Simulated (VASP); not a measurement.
# BN (P6_3mc) in VASP: a series of runs

Aim: see how the results for BN move with the level of theory and the settings. Levels: r2SCAN, HSE06, PBE0. Tasks: relaxation of cell and atoms, single point.

All numbers are computed with VASP 6.6.1; they aren't measurements. Logs are shortened: lines on timing, memory, paths and dates and some standing lists are left out, and cuts for length are marked.

## Step 1: The cell of the first run

The structure is hexagonal, space group P6_3mc (No. 186). The conventional cell has a = 2.536 Å, b = 2.536 Å, c = 4.199 Å, α = 90.00°, β = 90.00°, γ = 120.00°. Within 2.1 Å of B (site symmetry 3m) lie 4 N at 1.56 to 1.57 Å. N (site symmetry 3m) has 4 B at 1.56 to 1.57 Å within 2.1 Å.

## Step 2: Relaxation of cell and atoms, r2SCAN

Input file POSCAR:

```
BN
1.0
    2.5360000000      0.0000000000      0.0000000000
   -1.2680000000      2.1962404200      0.0000000000
    0.0000000000      0.0000000000      4.1990000000
B N
2 2
Direct
    0.6666666700      0.3333333300      0.0000000000
    0.3333333300      0.6666666700      0.5000000000
    0.6666666700      0.3333333300      0.3750000000
    0.3333333300      0.6666666700      0.8750000000
```

Input file INCAR.step1:

```
SYSTEM = BN
ALGO = Normal
EDIFF = 1E-4
ENCUT = 600
GGA = PE
ISMEAR = -1
LASPH = .TRUE.
LCHARG = .FALSE.
LREAL = .FALSE.
LWAVE = .TRUE.
NELM = 100
PREC = Accurate
SIGMA = 0.02
```

Input file INCAR.step2:

```
SYSTEM = BN
ALGO = Normal
EDIFF = 1E-6
EDIFFG = -0.01
ENCUT = 600
IBRION = 2
ISIF = 3
ISMEAR = -1
ISTART = 1
LASPH = .TRUE.
LCHARG = .FALSE.
LMIXTAU = .TRUE.
LREAL = .FALSE.
LWAVE = .FALSE.
METAGGA = R2SCAN
NELM = 100
NSW = 80
PREC = Accurate
SIGMA = 0.02
```

Input file KPOINTS:

```
k-points
0
G
  12 12 6
  0 0 0
```

Potentials or basis: VASP PAW PBE potentials, release 64 (B, N).

The run is started by

```bash
cat potpaw_PBE.64/B/POTCAR potpaw_PBE.64/N/POTCAR > POTCAR
cp INCAR.step1 INCAR
mpirun -np 1 vasp_std > vasp.out
cp INCAR.step2 INCAR
mpirun -np 1 vasp_std > vasp.out
```

OUTCAR:

```text
SYSTEM = BN
   EDIFF = 1E-6
   EDIFFG = -0.01
   ENCUT = 600
   IBRION = 2
   ISIF = 3
   ISMEAR = -1
   ISTART = 1
   LASPH = .TRUE.
   LREAL = .FALSE.
   METAGGA = R2SCAN
   NELM = 100
   NSW = 80
   PREC = Accurate

 ion  position               nearest neighbor table
   1  0.667  0.333  0.000-   4 1.56   4 1.56   4 1.56   3 1.57
   2  0.333  0.667  0.500-   3 1.56   3 1.56   3 1.56   4 1.57
   3  0.667  0.333  0.375-   2 1.56   2 1.56   2 1.56   1 1.57
   4  0.333  0.667  0.875-   1 1.56   1 1.56   1 1.56   2 1.57

  LATTYP: Found a hexagonal cell.
 ALAT       =     2.5360000000
 C/A-ratio  =     1.6557570978

  Lattice vectors:

 A1 = (   2.5360000000,   0.0000000000,   0.0000000000)
 A2 = (  -1.2680000000,   2.1962404200,   0.0000000000)
 A3 = (   0.0000000000,   0.0000000000,   4.1990000000)

Analysis of symmetry for initial positions (statically):
=====================================================================
 Subroutine PRICEL returns:
 Original cell was already a primitive cell.

 Routine SETGRP: Setting up the symmetry group for a
 hexagonal supercell.

 Subroutine GETGRP returns: Found 12 space group operations
 (whereof  6 operations were pure point group operations)
 out of a pool of 24 trial point group operations.

The static configuration has the point symmetry C_3v.
 The point group associated with its full space group is C_6v.

Analysis of symmetry for dynamics (positions and initial velocities):
=====================================================================
 Subroutine PRICEL returns:
 Original cell was already a primitive cell.

 Routine SETGRP: Setting up the symmetry group for a
 hexagonal supercell.

 Subroutine GETGRP returns: Found 12 space group operations
 (whereof  6 operations were pure point group operations)
 out of a pool of 24 trial point group operations.

The dynamic configuration has the point symmetry C_3v.
 The point group associated with its full space group is C_6v.

 Subroutine INISYM returns: Found 12 space group operations
 (whereof  6 operations are pure point group operations),
 and found     1 'primitive' translations

----------------------------------------------------------------------------------------

                                     Primitive cell

  volume of cell :      23.3870

  direct lattice vectors                    reciprocal lattice vectors
     2.536000000  0.000000000  0.000000000     0.394321767  0.227661778  0.000000000
    -1.268000000  2.196240420  0.000000000     0.000000000  0.455323557  0.000000000
     0.000000000  0.000000000  4.199000000     0.000000000  0.000000000  0.238151941

  length of vectors
     2.536000000  2.535999997  4.199000000     0.455323556  0.455323557  0.238151941

  position of ions in fractional coordinates (direct lattice)
     0.666666670  0.333333330  0.000000000
     0.333333330  0.666666670  0.500000000
     0.666666670  0.333333330  0.375000000
     0.333333330  0.666666670  0.875000000

  ion indices of the primitive-cell ions
   primitive index   ion index
                 1           1
                 2           2
                 3           3
                 4           4

----------------------------------------------------------------------------------------

 KPOINTS: k-points

Automatic generation of k-mesh.
 Grid dimensions read from file:
 generate k-points for:   12   12    6

 Generating k-lattice:

  Cartesian coordinates                     Fractional coordinates (reciprocal lattice)
     0.032860147  0.018971815  0.000000000     0.083333333  0.000000000  0.000000000
     0.000000000  0.037943630  0.000000000     0.000000000  0.083333333  0.000000000
     0.000000000  0.000000000  0.039691990     0.000000000  0.000000000  0.166666667

  Length of vectors
     0.037943630  0.037943630  0.039691990

  Shift w.r.t. Gamma in fractional coordinates (k-lattice)
     0.000000000  0.000000000  0.000000000

 Subroutine IBZKPT returns following result:
 ===========================================

 Found     76 irreducible k-points:

 Following reciprocal coordinates:
            Coordinates               Weight
  0.000000  0.000000  0.000000      1.000000
  0.083333 -0.000000  0.000000      6.000000
  0.166667  0.000000  0.000000      6.000000
  0.250000 -0.000000  0.000000      6.000000
  0.333333  0.000000  0.000000      6.000000
  0.416667 -0.000000  0.000000      6.000000
[... 16 lines left out ...]
  0.250000 -0.000000  0.166667     12.000000
  0.333333  0.000000  0.166667     12.000000
 [... further k-points ...]
   k-points           NKPTS =     76   k-points in BZ     NKDIM =     76   number of bands    NBANDS=     12
   number of dos      NEDOS =    301   number of ions     NIONS =      4
   total plane-waves  NPLWV =  14400
   dimension x,y,z NGX =    20 NGY =   20 NGZ =   36
   dimension x,y,z NGXF=    40 NGYF=   40 NGZF=   72
   ions per type =               2   2
   NGX,Y,Z   is equivalent  to a cutoff of  13.11, 13.11, 14.25 a.u.
   NGXF,Y,Z  is equivalent  to a cutoff of  26.22, 26.22, 28.51 a.u.
 SYSTEM =  BN
   PREC   = accura    normal or accurate (medium, high low for compatibility)
   ISTART =      1    job   : 0-new  1-cont  2-samecut
   ICHARG =      0    charge: 1-file 2-atom 10-const
   ISPIN  =      1    spin polarized calculation?
   LNONCOLLINEAR =      F non collinear calculations
   LSORBIT =      F    spin-orbit coupling
   LASPH  =      T    aspherical Exc in radial PAW
   ENCUT  =  600.0 eV  44.10 Ry    6.64 a.u.   5.07  5.07  8.39*2*pi/ulx,y,z
   NELM   =    100;   NELMIN=  2; NELMDL=  0     # of ELM steps
   EDIFF  = 0.1E-05   stopping-criterion for ELM
   LREAL  =      F    real-space projection
   EDIFFG = -.1E-01   stopping-criterion for IOM
   NSW    =     80    number of steps for IOM
   IBRION =      2    ionic relax: 0-MD 1-quasi-New 2-CG
   NFREE  =      1    steps in history (QN), initial steepest desc. (CG)
   ISIF   =      3    stress and relaxation
   ISYM   =      2    0-nonsym 1-usesym 2-fastsym
   POTIM  = 0.5000    time-step for ionic-motion
   TEBEG  =    0.0;   TEEND  =   0.0 temperature during run
   PSTRESS=    0.0 pullay stress
   NELECT =      16.0000    total number of electrons
   NUPDOWN=      -1.0000    fix difference up-down
   EMIN   =  10.00;   EMAX   =-10.00  energy-range for DOS
   EFERMI =   0.00;   METHOD = LEGACY
   ISMEAR =    -1;   SIGMA  =   0.02  broadening in eV -4-tet -1-fermi 0-gaus
   EFERMI_NEDOS =   21; number of points for ismear=-14 and -15
   IALGO  =     38    algorithm
   IMIX   =      4    mixing-type and parameters
     AMIX     =   0.40;   BMIX     =  1.00
     AMIX_MAG =   1.60;   BMIX_MAG =  1.00
  volume/ion in A,a.u.               =       5.85        39.46
  Fermi-wavevector in a.u.,A,eV,Ry     =   1.442524  2.725976 28.312044  2.080877
  Thomas-Fermi vector in A             =   2.561035
   LORBIT       =      0    0 simple, 1 ext, 2 COOP (PROOUT), +10 PAW based schemes
   METAGGA = R2SCAN    functional components
   LHFCALC =     F    Hartree Fock is set to
   AEXX    =    0.0000 exact exchange contribution
   IVDW    =     0    specifies the selected vdW correction
   LEPSILON=     F    determine dielectric tensor
   LRPA    =     F    only Hartree local field effects (RPA)
 conjugate gradient relaxation of ions
 non-spin polarized calculation
  energy-cutoff  :      600.00
  volume of cell :       23.39
 maximum number of plane-waves:       801
   NGX = 11   NGY = 11   NGZ = 17

--------------------------------------- Ionic step        1  -------------------------------------------

 number of electron      16.0000003 magnetization

 Free energy of the ion-electron system (eV)
  ---------------------------------------------------
  ext. energy  EPLUGINS =         0.00000000
  ---------------------------------------------------
  free energy    TOTEN  =       -38.26789545 eV

  energy without entropy =      -38.26789545  energy(sigma->0) =      -38.26789545

------------------------ aborting loop because EDIFF is reached ----------------------------------------

  FORCE on cell =-STRESS in cart. coord.  units (eV):
  Direction    XX          YY          ZZ          XY          YZ          ZX
  --------------------------------------------------------------------------------------
  -------------------------------------------------------------------------------------
  Total        0.7155867      0.7155867      0.5625972      0.0000000      0.0000000      0.0000000
  in kB       49.0227662     49.0227661     38.5419021      0.0000000      0.0000000      0.0000000
  external PRESSURE =      45.5291448 kB  Pullay stress =       0.0000000 kB
[... 137 lines left out ...]
  energy  without entropy=      -38.2717843015  energy(sigma->0) =      -38.27178430

--------------------------------------- Ionic step        5  -------------------------------------------

 number of electron      16.0000003 magnetization

 Free energy of the ion-electron system (eV)
  ---------------------------------------------------
  ext. energy  EPLUGINS =         0.00000000
  ---------------------------------------------------
  free energy    TOTEN  =       -38.27179303 eV

  energy without entropy =      -38.27179303  energy(sigma->0) =      -38.27179303

 E-fermi :   7.8419     XC(G=0): -13.6293

 val. band max:        7.3878761826   @ k =   0.0000   0.0000   0.0000
 cond. band min:      13.1106873080   @ k =   0.3333   0.3333   0.0000
 fundamental gap:      5.7228111253
 Fermi energy:         7.8418725761

 k-point     1 :       0.0000    0.0000    0.0000
  band No.  band energies     occupation
      1     -14.0685      2.00000
      2      -9.8431      2.00000
      3      -3.9134      2.00000
      4       5.1845      2.00000
      5       5.1845      2.00000
      6       7.1180      2.00000
      7       7.3879      2.00000
      8       7.3879      2.00000
      9      16.4511      0.00000
     10      16.4511      0.00000
     11      16.6808      0.00000
     12      17.5676      0.00000
[... 331 lines left out ...]
 k-point    24 :       0.3333    0.0000    0.1667
  band No.  band energies     occupation
      1     -11.5517      2.00000
      2      -8.7581      2.00000
      3      -1.7727      2.00000
      4      -0.2582      2.00000
      5       1.1358      2.00000
      6       2.9287      2.00000
      7       4.8177      2.00000
      8       5.4140      2.00000
      9      14.8435      0.00000
     10      16.3894      0.00000
     11      19.1063      0.00000
     12      19.1280      0.00000

 [... further k-points ...]

------------------------ aborting loop because EDIFF is reached ----------------------------------------

  FORCE on cell =-STRESS in cart. coord.  units (eV):
  Direction    XX          YY          ZZ          XY          YZ          ZX
  --------------------------------------------------------------------------------------
  -------------------------------------------------------------------------------------
  Total        0.0005906      0.0005906     -0.0039015     -0.0000000     -0.0000000      0.0000000
  in kB        0.0400040      0.0400040     -0.2642515     -0.0000000     -0.0000000      0.0000000
  external PRESSURE =      -0.0614145 kB  Pullay stress =       0.0000000 kB
[... 19 lines left out ...]
  FREE ENERGIE OF THE ION-ELECTRON SYSTEM (eV)
  ---------------------------------------------------
  free  energy   TOTEN  =       -38.2717930332 eV

  energy  without entropy=      -38.2717930332  energy(sigma->0) =      -38.27179303

 reached required accuracy - stopping structural energy minimisation
```

Run time: 2.4 min. Hardware: 1 thread of Intel Xeon 6975P-C (Granite Rapids), shared host; peak memory 0.15 GiB.

Results:

| Quantity | Value |
| --- | --- |
| Free energy | -38.2718 eV |
| Relaxed volume | 5.91 Å³/atom |
| Relaxed cell | a = 2.547 Å, b = 2.547 Å, c = 4.212 Å, α = 90.00°, β = 90.00°, γ = 120.00° |
| Space group after relaxing (to 0.1 Å) | P6_3mc (No. 186) |
| Energy gained by relaxing | 1.0 meV/atom |
| Ionic steps | 5 |
| Pressure after relaxing | 0.0 GPa |
| Band gap on the k mesh | 5.72 eV (least direct gap 8.97 eV) |

Step by step:
| step | energy change (eV) | largest force (eV/Å) | pressure (GPa) | volume (Å³) |
| --- | --- | --- | --- | --- |
| 1 | 0.0000 | 0.0502 | 4.55 | 23.39 |
| 2 | 0.0010 | 0.0811 | -4.83 | 23.95 |
| 3 | -0.0039 | 0.0136 | 0.03 | 23.65 |
| 4 | -0.0039 | 0.0135 | -0.03 | 23.66 |
| 5 | -0.0039 | 0.0004 | -0.01 | 23.65 |

Final structure:
```
B N
1.0
     2.54652    0.00000    0.00000
    -1.27326    2.20535    0.00000
     0.00000    0.00000    4.21208
B N
2 2
Direct
  0.66667 0.33333 0.00020
  0.33333 0.66667 0.50020
  0.66667 0.33333 0.37480
  0.33333 0.66667 0.87480
```

Caveat: the PAW data sets were made with another functional, which shifts forces and pressure a little.

## Step 3: Single point, HSE06

This run uses another cell than the first one, of 5.89 Å³/atom.

Input file POSCAR:

```
BN
1.0
    2.5434023100      0.0000000000      0.0000000000
   -1.2717011500      2.2026510100      0.0000000000
    0.0000000000      0.0000000000      4.2069931500
B N
2 2
Direct
    0.6666666700      0.3333333300      0.0001583200
    0.3333333300      0.6666666700      0.5001583200
    0.6666666700      0.3333333300      0.3748416800
    0.3333333300      0.6666666700      0.8748416800
```

Input file INCAR.step1:

```
PREC = Accurate
ENCUT = 520
EDIFF = 1E-5
ISMEAR = -1
SIGMA = 0.02
LREAL = False
LASPH = True
NELM = 100
ALGO = Normal
ISIF = 2
LWAVE = True
LCHARG = False
GGA = PE
NBANDS = 16
```

Input file INCAR.step2:

```
PREC = Accurate
ENCUT = 520
EDIFF = 1E-7
ISMEAR = -1
SIGMA = 0.02
LREAL = False
LASPH = True
NELM = 100
ALGO = Normal
ISIF = 2
LWAVE = False
LCHARG = False
GGA = PE
LHFCALC = True
HFSCREEN = 0.2079
PRECFOCK = Normal
ISTART = 1
NBANDS = 16
```

Input file KPOINTS:

```
Automatic mesh
0
Gamma
  6 6 4
```

Potentials or basis: VASP PAW PBE potentials, release 64 (B, N).

The run is started by

```bash
cat potpaw_PBE.64/B/POTCAR potpaw_PBE.64/N/POTCAR > POTCAR
cp INCAR.step1 INCAR
mpirun -np 1 vasp_std > vasp.out
cp INCAR.step2 INCAR
mpirun -np 1 vasp_std > vasp.out
```

Wall time 6.5 min (1 thread of Intel Xeon 6975P-C (Granite Rapids), shared host); peak memory 0.24 GiB.

It converged, with:

| Item | Value |
| --- | --- |
| Free energy | -40.5777 eV |
| Pressure | -3.7 GPa |
| Band gap on the k mesh | 6.52 eV (least direct gap 9.96 eV) |

Forces on the atoms (eV/Å):
```
B    0.000  0.000 -0.003
B    0.000  0.000 -0.003
N    0.000  0.000  0.003
N    0.000  0.000  0.003
```

Stress tensor (GPa, compression positive):
```
-3.45  0.00  0.00
 0.00 -3.45  0.00
 0.00  0.00 -4.16
```

Levels at points of the mesh, in eV from the valence-band top:
```csv
k point,band 4,band 5,band 6,band 7,band 8,band 9,band 10,band 11,band 12,band 13
"(0.00, 0.00, 0.00)",-2.30,-2.30,-0.26,0.00,0.00,10.09,10.09,10.34,11.25,12.63
"(0.50, 0.00, 0.00)",-8.54,-7.53,-5.41,-4.71,-2.30,8.16,9.51,12.44,13.27,14.99
"(0.00, 0.00, 0.50)",-6.21,-1.27,-1.27,-1.27,-1.27,11.23,11.23,11.74,11.74,11.74
"(0.50, 0.00, 0.50)",-10.94,-4.09,-4.09,-3.87,-3.87,8.07,8.07,11.69,11.69,16.46
```

Caveat: the k points lie up to 0.48 Å⁻¹ apart; the PAW data sets were made with another functional, which shifts forces and pressure a little. A k mesh can miss the band edges.

## Step 4: Single point, PBE0

This run uses another cell than the first one, of 5.89 Å³/atom.

POSCAR is that of step 3.

Input file INCAR.step1:

```
SYSTEM = BN
PREC     = Accurate       ! precision mode
ENCUT    = 520            ! plane-wave cutoff, eV
EDIFF    = 1E-5           ! SCF threshold, eV
ISMEAR   = -1             ! smearing method
SIGMA    = 0.02           ! smearing width, eV
LREAL    = .False.        ! projectors in reciprocal space
LASPH    = .True.         ! aspherical terms in the spheres
NELM     = 100            ! most SCF steps
ALGO     = Normal         ! electronic algorithm
ISIF     = 2              ! what is computed and relaxed
LWAVE    = .True.         ! write WAVECAR
LCHARG   = .False.        ! write CHGCAR
NBANDS   = 16             ! bands
GGA      = PE             ! functional
```

Input file INCAR.step2:

```
SYSTEM = BN
PREC     = Accurate       ! precision mode
ENCUT    = 520            ! plane-wave cutoff, eV
EDIFF    = 1E-6           ! SCF threshold, eV
ISMEAR   = -1             ! smearing method
SIGMA    = 0.02           ! smearing width, eV
LREAL    = .False.        ! projectors in reciprocal space
LASPH    = .True.         ! aspherical terms in the spheres
NELM     = 100            ! most SCF steps
ALGO     = Normal         ! electronic algorithm
ISIF     = 2              ! what is computed and relaxed
LWAVE    = .False.        ! write WAVECAR
LCHARG   = .False.        ! write CHGCAR
GGA      = PE             ! functional
LHFCALC  = .True.         ! exact exchange
AEXX     = 0.25           ! exact-exchange fraction
PRECFOCK = Normal       
NBANDS   = 16             ! bands
ISTART   = 1
```

Input file KPOINTS:

```
Automatic mesh
0
Gamma
  6 6 4
  0 0 0
```

The run is started by

```bash
cat potpaw_PBE.64/B/POTCAR potpaw_PBE.64/N/POTCAR > POTCAR
cp INCAR.step1 INCAR
mpirun -np 1 vasp_std > vasp.out
cp INCAR.step2 INCAR
mpirun -np 1 vasp_std > vasp.out
```

It took 5.2 min on 1 thread of Intel Xeon 6975P-C (Granite Rapids), shared host; peak memory 0.14 GiB.

The run converged. Its results:

| Property | Result |
| --- | --- |
| Free energy | -42.4966 eV |
| Pressure | -3.7 GPa |
| Band gap on the k mesh | 7.30 eV (least direct gap 10.76 eV) |

Stress tensor (GPa, compression positive):
```
-3.43  0.00  0.00
 0.00 -3.43  0.00
 0.00  0.00 -4.17
```

Levels at points of the mesh, in eV from the valence-band top:
| k point | band 4 | band 5 | band 6 | band 7 | band 8 | band 9 | band 10 | band 11 | band 12 | band 13 |
| --- | --- | --- | --- | --- | --- | --- | --- | --- | --- | --- |
| (0.00, 0.00, 0.00) | -2.31 | -2.31 | -0.25 | 0.00 | 0.00 | 10.88 | 10.88 | 11.13 | 12.05 | 13.43 |
| (0.50, 0.00, 0.00) | -8.56 | -7.55 | -5.42 | -4.73 | -2.30 | 8.95 | 10.30 | 13.24 | 14.07 | 15.79 |
| (0.00, 0.00, 0.50) | -6.23 | -1.28 | -1.28 | -1.28 | -1.28 | 12.03 | 12.03 | 12.53 | 12.53 | 12.53 |
| (0.50, 0.00, 0.50) | -10.96 | -4.10 | -4.10 | -3.87 | -3.87 | 8.86 | 8.86 | 12.49 | 12.49 | 17.27 |

Caveat: the k points lie up to 0.48 Å⁻¹ apart; the PAW data sets were made with another functional, which shifts forces and pressure a little.

## Step 5: Summary

```csv
task,level,cell,k mesh,cutoff (eV),grid for exact exchange (PRECFOCK),share of exact exchange,screening parameter,gap on the mesh (eV),pressure (GPa)
relaxation of cell and atoms,r2SCAN,"relaxed from a = 2.536, b = 2.536, c = 4.199 Å, angles 90.0, 90.0, 120.0°, 4 atoms, atomic positions A",12 × 12 × 6,600,-,-,-,5.72,0.0
single point,HSE06,"a = 2.543, b = 2.543, c = 4.207 Å, angles 90.0, 90.0, 120.0°, 4 atoms, atomic positions B",6 × 6 × 4,520,Normal,0.25,0.2079 1/Å,6.52,-3.7
single point,PBE0,"a = 2.543, b = 2.543, c = 4.207 Å, angles 90.0, 90.0, 120.0°, 4 atoms, atomic positions B",6 × 6 × 4,520,Normal,0.25,-,7.30,-3.7
```

Alike in all rows: potentials or basis VASP PAW PBE potentials, release 64 (B, N); no spin polarisation; smearing fermi-dirac 0.02 eV.

Caveats: some runs use coarse meshes; the PAW data sets were made with another functional, which shifts forces and pressure a little.

Absolute energies hang on the potentials; compare differences alone.
